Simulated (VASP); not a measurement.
A run of VASP 6.6.1 is set up as follows.

INCAR

```
SYSTEM = In3Se
ALGO     = Normal         ! electronic algorithm
EDIFF    = 1E-6           ! SCF threshold, eV
ENCUT    = 500            ! plane-wave cutoff, eV
GGA      = PE             ! functional
GGA_COMPAT= .FALSE.      
ISIF     = 2              ! what is computed and relaxed
ISMEAR   = 0              ! smearing method
IVDW     = 12             ! dispersion correction
LASPH    = .TRUE.         ! aspherical terms in the spheres
LCHARG   = .TRUE.         ! write CHGCAR
LELF     = .TRUE.         ! ELF
LREAL    = .FALSE.        ! projectors in reciprocal space
LVHAR    = .TRUE.       
LWAVE    = .FALSE.        ! write WAVECAR
NBANDS   = 30             ! bands
NELM     = 120            ! most SCF steps
PREC     = Accurate       ! precision mode
SIGMA    = 0.1            ! smearing width, eV
```

KPOINTS

```
k-points
0
G
  4 4 4
  0 0 0
```

Contents of POSCAR:

```
In3Se
1.0
    4.8037580000      0.0000000000      0.0000000000
    0.0000000000      4.8037580000      0.0000000000
    0.0000000000      0.0000000000      4.8037580000
In Se
3 1
Direct
    0.0000000000      0.5000000000      0.5000000000
    0.5000000000      0.0000000000      0.5000000000
    0.5000000000      0.5000000000      0.0000000000
    0.0000000000      0.0000000000      0.0000000000
```

Potentials or basis: VASP PAW PBE potentials, release 64 (In_d, Se).

Command:

```console
$ cat potpaw_PBE.64/In_d/POTCAR potpaw_PBE.64/Se/POTCAR > POTCAR
$ mpirun -np 1 vasp_std > vasp.out
```

**Question.** Predict the pressure.

**Answer.** -2.0 GPa.

**Question.** Predict the band gap on the k mesh.

**Answer.** Zero (an odd number of electrons rules out a gap without spin polarisation).

**Question.** What does it give for the dispersion energy per atom?

**Answer.** -0.319 eV.

Caveat: spin-orbit coupling is left out, which moves the levels of the heavy elements.

Timing: the PBE+D3(BJ) single point behind this (4 atoms in its input) needed 18 s on one MPI rank of Intel Xeon 8481C. The host was shared, so the time is rough.
